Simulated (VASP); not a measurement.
Wanted: the native input for a VASP 6.6.1 run.

```
Task                    : single point
Functional              : PBE
Potentials or basis     : VASP PAW PBE potentials, release 64 (Mg, Zn, S)
Cutoff                  : 520 eV
k mesh                  : 12 × 12 × 2
Occupations             : gaussian, width 0.02 eV
Spin                    : no spin polarisation
Dipole correction       : no
k mesh for the DOS      : 18 × 18 × 3
Occupations for the DOS : tetrahedron
Further INCAR settings  : ALGO = Normal; EDIFF = 1e-06
```

The system is MgZn5S6.

```xyz
12
Lattice="3.8767 0.0000 0.0000 -1.9384 3.3573 0.0000 0.0000 0.0000 19.0321" Properties=species:S:1:pos:R:3 pbc="T T T"
Mg    0.0000    2.2382    3.1698
Zn    0.0000    0.0000   18.9543
Zn    0.0000    0.0000    9.5567
Zn    1.9384    1.1191   12.6910
Zn    1.9384    1.1191    6.4265
Zn    0.0000    2.2382   15.8199
S     0.0000    0.0000    2.2773
S     0.0000    0.0000   11.9197
S     0.0000    2.2382    5.6419
S     1.9384    1.1191   15.0492
S     1.9384    1.1191    8.7820
S     0.0000    2.2382   18.1784
```

These files were run (other wordings do the same):

POSCAR

```
MgZn5S6
1.0
    3.8767270994      0.0000000000      0.0000000000
   -1.9383635497      3.3573441516      0.0000000000
    0.0000000000      0.0000000000     19.0320949971
Mg Zn S
1 5 6
Direct
    0.3333333333      0.6666666667      0.1665510649
    0.0000000000      0.0000000000      0.9959130139
    0.0000000000      0.0000000000      0.5021333815
    0.6666666667      0.3333333333      0.6668207647
    0.6666666667      0.3333333333      0.3376654703
    0.3333333333      0.6666666667      0.8312198176
    0.0000000000      0.0000000000      0.1196553576
    0.0000000000      0.0000000000      0.6262935995
    0.3333333333      0.6666666667      0.2964434297
    0.6666666667      0.3333333333      0.7907283733
    0.6666666667      0.3333333333      0.4614318276
    0.3333333333      0.6666666667      0.9551438994
```

INCAR.step1

```
ALGO     = Normal         # electronic algorithm
EDIFF    = 1E-6           # SCF threshold, eV
ENCUT    = 520            # plane-wave cutoff, eV
GGA      = PE             # functional
GGA_COMPAT= F            
ISIF     = 2              # what is computed and relaxed
ISMEAR   = 0              # smearing method
KPAR     = 4            
LASPH    = T              # aspherical terms in the spheres
LCHARG   = T              # write CHGCAR
LORBIT   = 11             # projections on sites
LREAL    = F              # projectors in reciprocal space
LWAVE    = F              # write WAVECAR
NBANDS   = 61             # bands
NEDOS    = 2001           # points of the DOS
NELM     = 120            # most SCF steps
PREC     = Accurate       # precision mode
SIGMA    = 0.02           # smearing width, eV
```

KPOINTS.step1

```
k-points
0
Gamma
  12 12 2
```

INCAR.step2

```
ALGO     = Normal         # electronic algorithm
EDIFF    = 1E-6           # SCF threshold, eV
ENCUT    = 520            # plane-wave cutoff, eV
GGA      = PE             # functional
GGA_COMPAT= F            
ICHARG   = 11             # starting density
ISIF     = 2              # what is computed and relaxed
ISMEAR   = -5             # smearing method
KPAR     = 4            
LASPH    = T              # aspherical terms in the spheres
LCHARG   = F              # write CHGCAR
LORBIT   = 11             # projections on sites
LREAL    = F              # projectors in reciprocal space
LWAVE    = F              # write WAVECAR
NEDOS    = 2001           # points of the DOS
NELM     = 120            # most SCF steps
PREC     = Accurate       # precision mode
SIGMA    = 0.02           # smearing width, eV
```

KPOINTS.step2

```
k-points
0
Gamma
  18 18 3
```

Potentials or basis: VASP PAW PBE potentials, release 64 (Mg, Zn, S).

Launch:

```sh
$ cat potpaw_PBE.64/Mg/POTCAR potpaw_PBE.64/Zn/POTCAR potpaw_PBE.64/S/POTCAR > POTCAR
$ cp INCAR.step1 INCAR
$ cp KPOINTS.step1 KPOINTS
$ mpirun -np 4 vasp_std > vasp.out
$ cp INCAR.step2 INCAR
$ cp KPOINTS.step2 KPOINTS
$ mpirun -np 4 vasp_std > vasp.out
```

Results of the run:

* Valence electrons inside the program's atomic spheres: Mg 0.37; Zn 10.75, 10.76 (each value once); S 3.82, 3.74, 3.75 (each value once)

It took 9.8 min on 4 MPI ranks on Oxide Virtual Turin-like Processor, with other jobs on the host, peak memory 1.1 GiB a rank.
